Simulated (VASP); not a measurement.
# HoO3 (Fm-3m) in VASP: notebook

The runs below take HoO3 through single point, relaxation of cell and atoms, with PBE.

Everything below comes from runs of VASP 6.6.1. Logs are shortened: lines on timing, memory, paths and dates and some standing lists are left out, and cuts for length are marked.

## 1. The cell of the first run

The structure is cubic, space group Fm-3m (No. 225). Conventional cell: a = 5.530 Å, b = 5.530 Å, c = 5.530 Å, α = 90.00°, β = 90.00°, γ = 90.00°. Within 3.2 Å of Ho (site symmetry m-3m) lie 14 O at 2.39 to 2.76 Å. Within 3.2 Å of O (site symmetry -43m) lie 4 Ho at 2.39 Å and 10 O at 2.39 to 2.76 Å. Within 3.2 Å of O (site symmetry m-3m) lie 8 O at 2.39 Å and 6 Ho at 2.76 Å.

The cell was generated, and may not be a known phase.

## 2. Single point, PBE

Input file INCAR:

```
PREC = Accurate ; ENCUT = 600
EDIFF = 1E-6 ; ISMEAR = 0
SIGMA = 0.1 ; LREAL = False
LASPH = True ; NELM = 200
ALGO = Normal ; ISIF = 2
LWAVE = False ; LCHARG = False
GGA = PE ; NBANDS = 22
GGA_COMPAT = False ; LMAXMIX = 6
```

Input file KPOINTS:

```
Automatic mesh
0
Gamma
  6 6 6
```

Input file POSCAR:

```
HoO3
1.0
    0.0000000000      2.7648435793      2.7648435793
    2.7648435793      0.0000000000      2.7648435793
    2.7648435793      2.7648435793      0.0000000000
Ho O
1 3
Direct
    0.0000000000      0.0000000000      0.0000000000
    0.2500000000      0.2500000000      0.2500000000
    0.7500000000      0.7500000000      0.7500000000
    0.5000000000      0.5000000000      0.5000000000
```

Potentials or basis: VASP PAW PBE potentials, release 64 (Ho_3, O), 4f in core.

Started as:

```sh
$ cat potpaw_PBE.64/Ho_3/POTCAR potpaw_PBE.64/O/POTCAR > POTCAR
$ mpirun -np 1 vasp_std > vasp.out
```

OUTCAR:

```text
PREC = Accurate
   ENCUT = 600
   EDIFF = 1E-6
   ISMEAR = 0
   LREAL = False
   LASPH = True
   NELM = 200
   ISIF = 2
   GGA = PE

 ion  position               nearest neighbor table
   1  0.000  0.000  0.000-   3 2.39   3 2.39   3 2.39   2 2.39   3 2.39   2 2.39   2 2.39   2 2.39
                             4 2.76   4 2.76   4 2.76   4 2.76   4 2.76   4 2.76
   2  0.250  0.250  0.250-   1 2.39   1 2.39   1 2.39   1 2.39
   3  0.750  0.750  0.750-   1 2.39   1 2.39   1 2.39   1 2.39
   4  0.500  0.500  0.500-   1 2.76   1 2.76   1 2.76   1 2.76   1 2.76   1 2.76

  LATTYP: Found a face centered cubic cell.
 ALAT       =     5.5296871586

  Lattice vectors:

 A1 = (   0.0000000000,   2.7648435793,   2.7648435793)
 A2 = (   2.7648435793,   0.0000000000,   2.7648435793)
 A3 = (   2.7648435793,   2.7648435793,   0.0000000000)

Analysis of symmetry for initial positions (statically):
=====================================================================
 Subroutine PRICEL returns:
 Original cell was already a primitive cell.

 Routine SETGRP: Setting up the symmetry group for a
 face centered cubic supercell.

 Subroutine GETGRP returns: Found 48 space group operations
 (whereof 48 operations were pure point group operations)
 out of a pool of 48 trial point group operations.

The static configuration has the point symmetry O_h .

Analysis of symmetry for dynamics (positions and initial velocities):
=====================================================================
 Subroutine PRICEL returns:
 Original cell was already a primitive cell.

 Routine SETGRP: Setting up the symmetry group for a
 face centered cubic supercell.

 Subroutine GETGRP returns: Found 48 space group operations
 (whereof 48 operations were pure point group operations)
 out of a pool of 48 trial point group operations.

The dynamic configuration has the point symmetry O_h .

 Subroutine INISYM returns: Found 48 space group operations
 (whereof 48 operations are pure point group operations),
 and found     1 'primitive' translations

----------------------------------------------------------------------------------------

                                     Primitive cell

  volume of cell :      42.2709

  direct lattice vectors                    reciprocal lattice vectors
     0.000000000  2.764843579  2.764843579    -0.180842057  0.180842057  0.180842057
     2.764843579  0.000000000  2.764843579     0.180842057 -0.180842057  0.180842057
     2.764843579  2.764843579  0.000000000     0.180842057  0.180842057 -0.180842057

  length of vectors
     3.910079288  3.910079288  3.910079288     0.313227631  0.313227631  0.313227631

  position of ions in fractional coordinates (direct lattice)
     0.000000000  0.000000000  0.000000000
     0.250000000  0.250000000  0.250000000
     0.750000000  0.750000000  0.750000000
     0.500000000  0.500000000  0.500000000

  ion indices of the primitive-cell ions
   primitive index   ion index
                 1           1
                 2           2
                 3           3
                 4           4

----------------------------------------------------------------------------------------

 KPOINTS: Automatic mesh

Automatic generation of k-mesh.
 Grid dimensions read from file:
 generate k-points for:    6    6    6

 Generating k-lattice:

  Cartesian coordinates                     Fractional coordinates (reciprocal lattice)
    -0.030140343  0.030140343  0.030140343     0.166666667  0.000000000  0.000000000
     0.030140343 -0.030140343  0.030140343     0.000000000  0.166666667  0.000000000
     0.030140343  0.030140343 -0.030140343     0.000000000  0.000000000  0.166666667

  Length of vectors
     0.052204605  0.052204605  0.052204605

  Shift w.r.t. Gamma in fractional coordinates (k-lattice)
     0.000000000  0.000000000  0.000000000

 Subroutine IBZKPT returns following result:
 ===========================================

 Found     16 irreducible k-points:

 Following reciprocal coordinates:
            Coordinates               Weight
  0.000000  0.000000  0.000000      1.000000
  0.166667  0.000000  0.000000      8.000000
  0.333333  0.000000  0.000000      8.000000
  0.500000  0.000000  0.000000      4.000000
  0.166667  0.166667  0.000000      6.000000
  0.333333  0.166667  0.000000     24.000000
[... 8 lines left out ...]
 -0.333333  0.333333  0.166667     24.000000
 -0.333333  0.500000  0.166667     12.000000
   k-points           NKPTS =     16   k-points in BZ     NKDIM =     16   number of bands    NBANDS=     22
   number of dos      NEDOS =    301   number of ions     NIONS =      4
   total plane-waves  NPLWV =  32768
   dimension x,y,z NGX =    32 NGY =   32 NGZ =   32
   dimension x,y,z NGXF=    64 NGYF=   64 NGZF=   64
   ions per type =               1   3
   NGX,Y,Z   is equivalent  to a cutoff of  13.61, 13.61, 13.61 a.u.
   NGXF,Y,Z  is equivalent  to a cutoff of  27.21, 27.21, 27.21 a.u.
 SYSTEM =  unknown system
   PREC   = accura    normal or accurate (medium, high low for compatibility)
   ISTART =      0    job   : 0-new  1-cont  2-samecut
   ICHARG =      2    charge: 1-file 2-atom 10-const
   ISPIN  =      1    spin polarized calculation?
   LNONCOLLINEAR =      F non collinear calculations
   LSORBIT =      F    spin-orbit coupling
   LASPH  =      T    aspherical Exc in radial PAW
   ENCUT  =  600.0 eV  44.10 Ry    6.64 a.u.   7.81  7.81  7.81*2*pi/ulx,y,z
   NELM   =    200;   NELMIN=  2; NELMDL= -5     # of ELM steps
   EDIFF  = 0.1E-05   stopping-criterion for ELM
   LREAL  =      F    real-space projection
   EDIFFG = 0.1E-04   stopping-criterion for IOM
   NSW    =      0    number of steps for IOM
   IBRION =     -1    ionic relax: 0-MD 1-quasi-New 2-CG
   NFREE  =      0    steps in history (QN), initial steepest desc. (CG)
   ISIF   =      2    stress and relaxation
   ISYM   =      2    0-nonsym 1-usesym 2-fastsym
   POTIM  = 0.5000    time-step for ionic-motion
   TEBEG  =    0.0;   TEEND  =   0.0 temperature during run
   PSTRESS=    0.0 pullay stress
   NELECT =      27.0000    total number of electrons
   NUPDOWN=      -1.0000    fix difference up-down
   EMIN   =  10.00;   EMAX   =-10.00  energy-range for DOS
   EFERMI =   0.00;   METHOD = LEGACY
   ISMEAR =     0;   SIGMA  =   0.10  broadening in eV -4-tet -1-fermi 0-gaus
   EFERMI_NEDOS =   21; number of points for ismear=-14 and -15
   IALGO  =     38    algorithm
   IMIX   =      4    mixing-type and parameters
     AMIX     =   0.40;   BMIX     =  1.00
     AMIX_MAG =   1.60;   BMIX_MAG =  1.00
  volume/ion in A,a.u.               =      10.57        71.31
  Fermi-wavevector in a.u.,A,eV,Ry     =   1.409880  2.664287 27.045143  1.987762
  Thomas-Fermi vector in A             =   2.531891
   LORBIT       =      0    0 simple, 1 ext, 2 COOP (PROOUT), +10 PAW based schemes
   GGA     = PE    functional components
   LHFCALC =     F    Hartree Fock is set to
   AEXX    =    0.0000 exact exchange contribution
   IVDW    =     0    specifies the selected vdW correction
   LEPSILON=     F    determine dielectric tensor
   LRPA    =     F    only Hartree local field effects (RPA)
 non-spin polarized calculation
 Gauss-broadening in eV      SIGMA  =   0.10
  energy-cutoff  :      600.00
  volume of cell :       42.27
 maximum number of plane-waves:      1420
   NGX = 15   NGY = 15   NGZ = 15

 number of electron      26.9999997 magnetization

 Free energy of the ion-electron system (eV)
  ---------------------------------------------------
  ext. energy  EPLUGINS =         0.00000000
  ---------------------------------------------------
  free energy    TOTEN  =       -24.54953967 eV

  energy without entropy =      -24.50939230  energy(sigma->0) =      -24.52946599

 E-fermi :   2.8058     XC(G=0): -11.9372

 val. band max:        2.7954753642   @ k =  -0.1667   0.1667   0.0000
 cond. band min:       2.8059988360   @ k =   0.5000   0.3333   0.1667
 fundamental gap:      0.0105234718
 Fermi energy:         2.8057829618

 k-point     1 :       0.0000    0.0000    0.0000
  band No.  band energies     occupation
      1     -18.6388      2.00000
      2     -18.6388      2.00000
      3     -18.6388      2.00000
      4     -15.8515      2.00000
      5     -13.0073      2.00000
      6     -12.3213      2.00000
[... 14 lines left out ...]
     21      13.1803      0.00000
     22      21.5184      0.00000

 k-point     2 :       0.1667    0.0000    0.0000
  band No.  band energies     occupation
      1     -18.8947      2.00000
      2     -18.6514      2.00000
      3     -18.6514      2.00000
      4     -15.4150      2.00000
      5     -13.1323      2.00000
      6     -12.4656      2.00000
[... 14 lines left out ...]
     21      13.0689      0.00000
     22      20.8008      0.00000

 k-point     3 :       0.3333    0.0000    0.0000
  band No.  band energies     occupation
      1     -19.2768      2.00000
      2     -18.6764      2.00000
      3     -18.6764      2.00000
      4     -14.6270      2.00000
      5     -13.4445      2.00000
      6     -12.6805      2.00000
[... 14 lines left out ...]
     21      14.7261      0.00000
     22      19.2488      0.00000
[... 276 lines left out ...]
 k-point    15 :      -0.3333    0.3333    0.1667
  band No.  band energies     occupation
      1     -19.2191      2.00000
      2     -19.0169      2.00000
      3     -18.7607      2.00000
      4     -13.9902      2.00000
      5     -13.4485      2.00000
      6     -13.1282      2.00000
[... 14 lines left out ...]
     21      15.8764      0.00000
     22      19.6469      0.00000

 k-point    16 :      -0.3333    0.5000    0.1667
  band No.  band energies     occupation
      1     -19.2666      2.00000
      2     -18.9533      2.00000
      3     -18.8076      2.00000
      4     -14.0078      2.00000
      5     -13.4575      2.00000
      6     -13.1254      2.00000
[... 14 lines left out ...]
     21      15.8881      0.00000
     22      19.2151      0.00000

------------------------ aborting loop because EDIFF is reached ----------------------------------------

  FORCE on cell =-STRESS in cart. coord.  units (eV):
  Direction    XX          YY          ZZ          XY          YZ          ZX
  --------------------------------------------------------------------------------------
  -------------------------------------------------------------------------------------
  Total       -0.0085268     -0.0085268     -0.0085268     -0.0000000     -0.0000000      0.0000000
  in kB       -0.3231885     -0.3231885     -0.3231885     -0.0000000     -0.0000000      0.0000000
  external PRESSURE =      -0.3231885 kB  Pullay stress =       0.0000000 kB

 VOLUME and BASIS-vectors are now :
 -----------------------------------------------------------------------------
  energy-cutoff  :      600.00
  volume of cell :       42.27
      direct lattice vectors                 reciprocal lattice vectors
     0.000000000  2.764843579  2.764843579    -0.180842057  0.180842057  0.180842057
     2.764843579  0.000000000  2.764843579     0.180842057 -0.180842057  0.180842057
     2.764843579  2.764843579  0.000000000     0.180842057  0.180842057 -0.180842057

 POSITION                                       TOTAL-FORCE (eV/Angst)
 -----------------------------------------------------------------------------------
      0.00000      0.00000      0.00000        -0.000000     -0.000000     -0.000000
      1.38242      1.38242      1.38242        -0.000000     -0.000000     -0.000000
      4.14727      4.14727      4.14727         0.000000      0.000000      0.000000
      2.76484      2.76484      2.76484        -0.000000     -0.000000     -0.000000
 -----------------------------------------------------------------------------------
    total drift:                                0.000000     -0.000000      0.000000

  FREE ENERGIE OF THE ION-ELECTRON SYSTEM (eV)
  ---------------------------------------------------
  free  energy   TOTEN  =       -24.5495396700 eV

  energy  without entropy=      -24.5093923010  energy(sigma->0) =      -24.52946599
```

Wall time 22 s (1 thread of Intel Xeon Platinum 8259CL at 2.50GHz (Skylake/Cascade Lake), shared host); peak memory 0.18 GiB.

Results:

* Free energy: -24.5495 eV
* Pressure: 0.0 GPa
* Band gap on the k mesh: zero (an odd number of electrons rules out a gap without spin polarisation)

Caveat: spin-orbit coupling is left out, which moves the levels of the heavy elements; the 4f electrons are frozen in the core, so they carry no moment and show no levels; an odd number of electrons without spin polarisation forces a metal; a magnetic or distorted state may lie lower; the run has no spin polarisation.

(Continued in part 2 of 2.)

The gap in the log of VASP goes by the Fermi energy; the results here count the filled bands.